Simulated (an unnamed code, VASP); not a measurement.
## One calculation of YF5, two programs

File INCAR:

```
ALGO = Fast
EDIFF = 1E-6
EDIFFG = -0.01
ENCUT = 600
GGA = PE
IBRION = 2
ISIF = 3
ISMEAR = 0
LASPH = T
LCHARG = F
LREAL = F
LWAVE = F
NELM = 80
NSW = 100
PREC = Accurate
SIGMA = 0.1
```

Contents of KPOINTS:

```
k-points
0
Gamma
  8 8 10
```

File POSCAR:

```
YF5
1.0
    4.8714716632      0.0000000000      0.0000000000
    0.0000000000      4.8714716632      0.0000000000
    0.0000000000      0.0000000000      4.3119075433
Y F
1 5
Direct
    0.5000000000      0.5000000000      0.0000000000
    0.3115340923      0.0000000000      0.0000000000
    0.6884659077      0.0000000000      0.0000000000
    0.0000000000      0.3115340923      0.0000000000
    0.0000000000      0.6884659077      0.0000000000
    0.5000000000      0.5000000000      0.5000000000
```

Input for the unnamed code:

```yaml
crystal:
  lattice:
    - [4.8714716632, 0.0, 0.0]
    - [0.0, 4.8714716632, 0.0]
    - [0.0, 0.0, 4.3119075433]
  atoms:
    - { symbol: "Y", position: [0.5, 0.5, 0.0] }
    - { symbol: F, position: [0.3115340923, 0.0, 0.0] }
    - { symbol: F, position: [0.6884659077, 0.0, 0.0] }
    - { symbol: F, position: [0.0, 0.3115340923, 0.0] }
    - { symbol: F, position: [0.0, 0.6884659077, 0.0] }
    - { symbol: F, position: [0.5, 0.5, 0.5] }
basis:
  ecutwfc: 420
kpoints:
  mp_grid: { grid: [8, 8, 10] }
hamiltonian:
  xc: pbe
scf:
  occupations: { method: gaussian, width: 0.1 }
output:
  forces: true
  stress: true
  eigenvalues: true
  write_density: true
  write_potential: true
  elf: true
  volumetric_format: npy
relax:
  adjacent_minimum: "off"
  f_tol: 0.01
  max_steps: 80
  cell: { stress_tol: 0.05 }
```

Alike in both runs: task relaxation of cell and atoms; functional PBE; k mesh 8 × 8 × 10; occupations gaussian, width 0.1 eV; no spin polarisation.

|  | VASP | unnamed code |
| --- | --- | --- |
| version | VASP 6.6.1 | unnamed code |
| potentials or method | VASP PAW PBE potentials, release 64 (Y_sv, F) | scalar-relativistic, plane waves, PAW |
| plane-wave cutoff (eV) | 600 | 420 |
| valence electrons in the cell | 46 | 46 |

The unnamed code gave:

| Quantity | Value |
| --- | --- |
| gap on the k mesh at the Fermi level, each at its own relaxed structure (eV) | none |
| relaxed volume (Å³/atom) | 17.01 |
| relaxed length of the cell vector where the two differ most in proportion (Å) | 4.865 |

Q: Which values does VASP return?

A: gap on the k mesh at the Fermi level, each at its own relaxed structure (eV): none; relaxed volume (Å³/atom): 16.92; relaxed length of the cell vector where the two differ most in proportion (Å): 4.855.

A gap of «none» marks a metal or a gap that the smearing closes.

Cost of the runs:

- unnamed code: 147 s of wall time on 1 thread of an Intel Xeon at 2.5 GHz (Skylake/Cascade Lake), started by `dft run input.yaml --threads 1 --pin off --max-ram 2560MiB --backend cpu --events-out ev --progress --plain --runs-dir out`.

Each run was timed once on a shared host, so it is rough. The unnamed code's time covers its whole relaxation, of 5 steps. The unnamed code was a development build. These times show the scale of the cost.
